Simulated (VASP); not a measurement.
# Ga4SbAs3 (I-42m) in VASP: single point with PBE

Aim: the single point of Ga4SbAs3 with PBE.

Program: VASP 6.6.1. These are calculated values, not measurements. Logs are shortened: lines on timing, memory, paths and dates and some standing lists are left out, and cuts for length are marked.

## 1. The cell of the first run

The structure is tetragonal, space group I-42m (No. 121). Conventional cell: a = 5.787 Å, b = 5.787 Å, c = 11.557 Å, α = 90.00°, β = 90.00°, γ = 90.00°. Within 3.3 Å of As (site symmetry -4) lie 4 Ga at 2.48 Å. As (site symmetry -42m) has 4 Ga at 2.45 Å within 3.2 Å. Ga (site symmetry m) has 3 As at 2.45 to 2.48 Å and 1 Sb at 2.61 Å within 3.2 Å. Within 3.4 Å of Sb (site symmetry -42m) lie 4 Ga at 2.61 Å.

## 2. Single point, PBE, non-collinear spin, zero start, spin-orbit coupling

INCAR

```
SYSTEM = Ga4SbAs3
PREC     = Accurate       ! precision mode
ENCUT    = 520            ! plane-wave cutoff, eV
EDIFF    = 1E-6           ! SCF threshold, eV
ISMEAR   = -1             ! smearing method
SIGMA    = 0.02           ! smearing width, eV
LREAL    = .FALSE.        ! projectors in reciprocal space
LASPH    = .TRUE.         ! aspherical terms in the spheres
NELM     = 150            ! most SCF steps
ALGO     = Normal         ! electronic algorithm
ISIF     = 2              ! what is computed and relaxed
LWAVE    = .FALSE.        ! write WAVECAR
LCHARG   = .FALSE.        ! write CHGCAR
MAGMOM   = 0 0 0 0 0 0 0 0 0 0 0 0 0 0 0 0 0 0 0 0 0 0 0 0 ! initial moments
LORBIT   = 11             ! projections on sites
LSORBIT  = .TRUE.         ! spin-orbit coupling
GGA_COMPAT= .FALSE.      
LORBMOM  = .TRUE.       
GGA      = PE             ! functional
NBANDS   = 90             ! bands
KPAR     = 4
```

KPOINTS

```
Automatic mesh
0
G
  6 6 6
  0 0 0
```

POSCAR

```
Ga4SbAs3
1.0
   -2.8936630749      2.8936630749      5.7782565068
    2.8936630749     -2.8936630749      5.7782565068
    2.8936630749      2.8936630749     -5.7782565068
As Ga Sb
3 4 1
Direct
    0.2500000000      0.7500000000      0.5000000000
    0.5000000000      0.5000000000      0.0000000000
    0.7500000000      0.2500000000      0.5000000000
    0.8672292215      0.3910728006      0.0000000000
    0.1327707785      0.1327707785      0.5238435790
    0.3910728006      0.8672292215      0.0000000000
    0.6089271994      0.6089271994      0.4761564210
    0.0000000000      0.0000000000      0.0000000000
```

Potentials or basis: VASP PAW PBE potentials, release 64 (As, Ga_d, Sb).

On the command line:

```sh
cat potpaw_PBE.64/As/POTCAR potpaw_PBE.64/Ga_d/POTCAR potpaw_PBE.64/Sb/POTCAR > POTCAR
mpirun -np 4 vasp_ncl > vasp.out
```

OUTCAR:

```text
SYSTEM = Ga4SbAs3
   PREC = Accurate
   ENCUT = 520
   EDIFF = 1E-6
   ISMEAR = -1
   LREAL = .FALSE.
   LASPH = .TRUE.
   NELM = 150
   ISIF = 2
   LORBIT = 11
   LSORBIT = .TRUE.
   GGA = PE

 ion  position               nearest neighbor table
   1  0.250  0.750  0.500-   7 2.48   4 2.48   6 2.48   5 2.48
   2  0.500  0.500  0.000-   5 2.45   4 2.45   6 2.45   7 2.45
   3  0.750  0.250  0.500-   7 2.48   6 2.48   4 2.48   5 2.48
   4  0.867  0.391  0.000-   2 2.45   1 2.48   3 2.48   8 2.61
   5  0.133  0.133  0.524-   2 2.45   1 2.48   3 2.48   8 2.61
   6  0.391  0.867  0.000-   2 2.45   3 2.48   1 2.48   8 2.61
   7  0.609  0.609  0.476-   2 2.45   1 2.48   3 2.48   8 2.61
   8  0.000  0.000  0.000-   5 2.61   7 2.61   6 2.61   4 2.61

  LATTYP: Found a body centered tetragonal cell.
 ALAT       =     5.7873261498
 C/A-ratio  =     1.9968656880

  Lattice vectors:

 A1 = (  -2.8936630749,   2.8936630749,   5.7782565068)
 A2 = (   2.8936630749,  -2.8936630749,   5.7782565068)
 A3 = (   2.8936630749,   2.8936630749,  -5.7782565068)

Analysis of symmetry for initial positions (statically):
=====================================================================
 Subroutine PRICEL returns:
 Original cell was already a primitive cell.

 Routine SETGRP: Setting up the symmetry group for a
 body centered tetragonal supercell.

 Subroutine GETGRP returns: Found  8 space group operations
 (whereof  8 operations were pure point group operations)
 out of a pool of 16 trial point group operations.

The static configuration has the point symmetry D_2d.

Analysis of symmetry for dynamics (positions and initial velocities):
=====================================================================
 Subroutine PRICEL returns:
 Original cell was already a primitive cell.

 Routine SETGRP: Setting up the symmetry group for a
 body centered tetragonal supercell.

 Subroutine GETGRP returns: Found  8 space group operations
 (whereof  8 operations were pure point group operations)
 out of a pool of 16 trial point group operations.

The dynamic configuration has the point symmetry D_2d.

Analysis of structural, dynamic, and magnetic symmetry:
=====================================================================
 Subroutine PRICEL returns:
 Original cell was already a primitive cell.

 Routine SETGRP: Setting up the symmetry group for a
 body centered tetragonal supercell.

 Subroutine GETGRP returns: Found  8 space group operations
 (whereof  8 operations were pure point group operations)
 out of a pool of 16 trial point group operations.

The overall configuration has the point symmetry D_2d.

 Subroutine INISYM returns: Found  8 space group operations
 (whereof  8 operations are pure point group operations),
 and found     1 'primitive' translations

----------------------------------------------------------------------------------------

                                     Primitive cell

  volume of cell :     193.5320

  direct lattice vectors                    reciprocal lattice vectors
    -2.893663075  2.893663075  5.778256507     0.000000000  0.172791368  0.086531292
     2.893663075 -2.893663075  5.778256507     0.172791368  0.000000000  0.086531292
     2.893663075  2.893663075 -5.778256507     0.172791368  0.172791368  0.000000000

  length of vectors
     7.080594625  7.080594625  7.080594625     0.193247306  0.193247306  0.244363895

  position of ions in fractional coordinates (direct lattice)
     0.250000000  0.750000000  0.500000000
     0.500000000  0.500000000  0.000000000
     0.750000000  0.250000000  0.500000000
     0.867229221  0.391072801  0.000000000
     0.132770779  0.132770779  0.523843579
     0.391072801  0.867229221  0.000000000
     0.608927199  0.608927199  0.476156421
     0.000000000  0.000000000  0.000000000

  ion indices of the primitive-cell ions
   primitive index   ion index
                 1           1
                 2           2
                 3           3
                 4           4
                 5           5
                 6           6
                 7           7
[... 2229 lines left out ...]
  Total        3.2322115      3.2322115      3.2246018      0.0000000      0.0000000      0.0000000
  in kB       26.7582448     26.7582448     26.6952465      0.0000000      0.0000000      0.0000000
  external PRESSURE =      26.7372454 kB  Pullay stress =       0.0000000 kB

 VOLUME and BASIS-vectors are now :
 -----------------------------------------------------------------------------
  energy-cutoff  :      520.00
  volume of cell :      193.53
      direct lattice vectors                 reciprocal lattice vectors
    -2.893663075  2.893663075  5.778256507     0.000000000  0.172791368  0.086531292
     2.893663075 -2.893663075  5.778256507     0.172791368  0.000000000  0.086531292
     2.893663075  2.893663075 -5.778256507     0.172791368  0.172791368  0.000000000

 POSITION                                       TOTAL-FORCE (eV/Angst)
 -----------------------------------------------------------------------------------
      2.89366      0.00000      2.88913        -0.000000     -0.000000      0.000000
      0.00000      0.00000      5.77826        -0.000000      0.000000      0.000000
      0.00000      2.89366      2.88913         0.000000      0.000000      0.000000
     -1.37784      1.37784      7.27079        -0.000036      0.000036      0.016774
      1.51583      1.51583     -1.49254        -0.000036     -0.000036     -0.016774
      1.37784     -1.37784      7.27079         0.000036     -0.000036      0.016774
      1.37784      1.37784      4.28572         0.000036      0.000036     -0.016774
      0.00000      0.00000      0.00000         0.000000      0.000000     -0.000000
 -----------------------------------------------------------------------------------
    total drift:                               -0.000005     -0.000005     -0.000005

  FREE ENERGIE OF THE ION-ELECTRON SYSTEM (eV)
  ---------------------------------------------------
  free  energy   TOTEN  =       -32.1188486243 eV

  energy  without entropy=      -32.1186152917  energy(sigma->0) =      -32.11873196

 orbital moment (x)

 # of ion     p       d       tot
 ----------------------------------------
  1        -0.000  -0.000  -0.000
  2         0.000   0.000   0.000
  3         0.000  -0.000  -0.000
  4        -0.000   0.000   0.000
  5        -0.000   0.000   0.000
  6         0.000  -0.000  -0.000
  7         0.000  -0.000  -0.000
  8        -0.000  -0.000  -0.000
 ----------------------------------------
            0.000  -0.000  -0.000

 orbital moment (y)

 # of ion     p       d       tot
 ----------------------------------------
  1         0.000   0.000   0.000
  2         0.000   0.000   0.000
  3         0.000   0.000   0.000
  4        -0.000   0.000   0.000
  5         0.000  -0.000  -0.000
  6         0.000  -0.000  -0.000
  7        -0.000   0.000   0.000
  8         0.000   0.000   0.000
 ----------------------------------------
            0.000   0.000   0.000

 orbital moment (z)

 # of ion     p       d       tot
 ----------------------------------------
  1        -0.000  -0.000  -0.000
  2         0.000   0.000   0.000
  3         0.000   0.000   0.000
  4        -0.000  -0.000  -0.000
  5        -0.000   0.000  -0.000
  6        -0.000  -0.000  -0.000
  7         0.000   0.000   0.000
  8         0.000  -0.000  -0.000
 ----------------------------------------
           -0.000  -0.000  -0.000

 Spin-Orbit-Coupling matrix elements

 Ion:    1  E_soc:     -0.0244643
 l=   1
     0.0000000    -0.0040836    -0.0040410
    -0.0040836     0.0000000    -0.0040836
    -0.0040410    -0.0040836     0.0000000
 l=   2
     0.0000000    -0.0000034     0.0000000    -0.0000034    -0.0000041
    -0.0000034     0.0000000    -0.0000036    -0.0000031    -0.0000013
     0.0000000    -0.0000036     0.0000000    -0.0000036     0.0000000
    -0.0000034    -0.0000031    -0.0000036     0.0000000    -0.0000013
    -0.0000041    -0.0000013     0.0000000    -0.0000013     0.0000000
 l=   3
     0.0000000     0.0000000     0.0000000     0.0000000     0.0000000     0.0000000     0.0000000
     0.0000000     0.0000000     0.0000000     0.0000000     0.0000000     0.0000000     0.0000000
     0.0000000     0.0000000     0.0000000     0.0000000     0.0000000     0.0000000     0.0000000
     0.0000000     0.0000000     0.0000000     0.0000000     0.0000000     0.0000000     0.0000000
[... 129 lines left out ...]
 l=   2
     0.0000000    -0.0000596     0.0000000    -0.0000596    -0.0000831
    -0.0000596     0.0000000    -0.0000618    -0.0000612    -0.0000208
     0.0000000    -0.0000618     0.0000000    -0.0000618     0.0000000
    -0.0000596    -0.0000612    -0.0000618     0.0000000    -0.0000208
    -0.0000831    -0.0000208     0.0000000    -0.0000208     0.0000000
 l=   3
     0.0000000     0.0000000     0.0000000     0.0000000     0.0000000     0.0000000     0.0000000
     0.0000000     0.0000000     0.0000000     0.0000000     0.0000000     0.0000000     0.0000000
     0.0000000     0.0000000     0.0000000     0.0000000     0.0000000     0.0000000     0.0000000
     0.0000000     0.0000000     0.0000000     0.0000000     0.0000000     0.0000000     0.0000000
     0.0000000     0.0000000     0.0000000     0.0000000     0.0000000     0.0000000     0.0000000
     0.0000000     0.0000000     0.0000000     0.0000000     0.0000000     0.0000000     0.0000000
     0.0000000     0.0000000     0.0000000     0.0000000     0.0000000     0.0000000     0.0000000

 total charge

# of ion       s       p       d       tot
------------------------------------------
    1        1.215   1.563   0.030   2.808
    2        1.212   1.587   0.032   2.831
    3        1.215   1.563   0.030   2.808
    4        0.890   0.782   9.984  11.656
    5        0.890   0.782   9.984  11.656
    6        0.890   0.782   9.984  11.656
    7        0.890   0.782   9.984  11.656
    8        1.123   1.389   0.028   2.540
--------------------------------------------------
tot          8.325   9.229  40.055  57.609

 magnetization (x)

# of ion       s       p       d       tot
------------------------------------------
    1        0.000   0.000  -0.000  -0.000
    2        0.000   0.000   0.000   0.000
    3        0.000   0.000  -0.000   0.000
    4       -0.000  -0.000  -0.000  -0.000
    5       -0.000  -0.000  -0.000  -0.000
    6        0.000   0.000   0.000   0.000
    7        0.000   0.000   0.000   0.000
    8       -0.000   0.000   0.000   0.000
--------------------------------------------------
tot          0.000   0.000  -0.000   0.000

 magnetization (y)

# of ion       s       p       d       tot
------------------------------------------
    1       -0.000   0.000   0.000  -0.000
    2        0.000   0.000  -0.000  -0.000
    3        0.000   0.000   0.000   0.000
    4       -0.000  -0.000  -0.000  -0.000
    5        0.000   0.000   0.000   0.000
    6        0.000   0.000   0.000   0.000
    7       -0.000  -0.000  -0.000  -0.000
    8        0.000   0.000  -0.000  -0.000
--------------------------------------------------
tot         -0.000  -0.000   0.000  -0.000

 magnetization (z)

# of ion       s       p       d       tot
------------------------------------------
    1        0.000   0.000  -0.000   0.000
    2        0.000   0.000  -0.000  -0.000
    3       -0.000  -0.000   0.000  -0.000
    4       -0.000   0.000  -0.000  -0.000
    5       -0.000   0.000  -0.000  -0.000
    6        0.000  -0.000   0.000   0.000
    7        0.000  -0.000  -0.000  -0.000
    8        0.000   0.000   0.000   0.000
--------------------------------------------------
tot         -0.000   0.000  -0.000  -0.000
```

It took 14 min on 4 MPI ranks of Intel Xeon Platinum 8488C (Sapphire Rapids), shared host; peak memory 1.6 GiB.

What came out:

```
Free energy                                           : -32.1188 eV
Pressure                                              : 2.7 GPa
Largest force                                         : 0.017 eV/Å
Net moment                                            : 0.00 μB per cell
Valence electrons inside the program's atomic spheres : As 2.81, 2.83 (each value once); Ga 11.66; Sb 2.54
```

Forces in eV/Å, atoms in the order of the input:
```
As   0.000  0.000  0.000
As   0.000  0.000  0.000
As   0.000  0.000  0.000
Ga   0.000  0.000  0.017
Ga   0.000  0.000 -0.017
Ga   0.000  0.000  0.017
Ga   0.000  0.000 -0.017
Sb   0.000  0.000  0.000
```

Moments on the atoms (μB; x, y, z):
```
As  0.00 0.00 0.00
As  0.00 0.00 0.00
As  0.00 0.00 0.00
Ga  0.00 0.00 0.00
Ga  0.00 0.00 0.00
Ga  0.00 0.00 0.00
Ga  0.00 0.00 0.00
Sb  0.00 0.00 0.00
```
